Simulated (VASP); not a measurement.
Write the native input for VASP 6.6.1 that does the following.

```yaml
Task: single point
Functional: PBE
Potentials_or_basis: VASP PAW PBE potentials, release 64 (Ti_sv, Te)
Cutoff: 520 eV
k_mesh: 12 × 12 × 1
Occupations: fermi-dirac, width 0.02 eV
Spin: no spin polarisation
Dipole_correction: yes
Further_INCAR_settings: ALGO = Normal; EDIFF = 1e-06; NBANDS = 19
```

The structure of TiTe2 lies in POSCAR:

```
TiTe2
1.0
    3.7880872521      0.0000000000      0.0000000000
   -1.8940436261      3.2805797921      0.0000000000
    0.0000000000      0.0000000000     31.0348229728
Ti Te
1 2
Direct
    0.0000000000      0.0000000000      0.2899968209
    0.3333333333      0.6666666667      0.3450342379
    0.6666666667      0.3333333333      0.2349594039
```

These files were run (other wordings do the same):

INCAR

```
PREC = Accurate ; ENCUT = 520
EDIFF = 1E-6 ; ISMEAR = -1
SIGMA = 0.02 ; LREAL = False
LASPH = True ; NELM = 100
ALGO = Normal ; ISIF = 2
LWAVE = False ; LCHARG = True
LDIPOL = True ; IDIPOL = 3
DIPOL = 0.5 0.5 0.290 ; GGA = PE
LELF = True ; LVHAR = True
LVACPOTAV = True ; NBANDS = 19
```

KPOINTS

```
regular mesh
0
Gamma
  12 12 1
```

Potentials or basis: VASP PAW PBE potentials, release 64 (Ti_sv, Te).

Run with:

```bash
$ cat potpaw_PBE.64/Ti_sv/POTCAR potpaw_PBE.64/Te/POTCAR > POTCAR
$ mpirun -np 1 vasp_std > vasp.out
```

It gave:

The largest force is 0.167 eV/Å. The band gap on the k mesh is zero (band 12 reaches -2.09 eV, above the bottom of band 13 at -2.55 eV).

Caveat: spin-orbit coupling is left out, which moves the levels of the heavy elements.

Wall time 120 s on 1 thread of Intel(R) Xeon(R) 6975P-C (Granite Rapids) (shared host), peak memory 0.51 GiB.
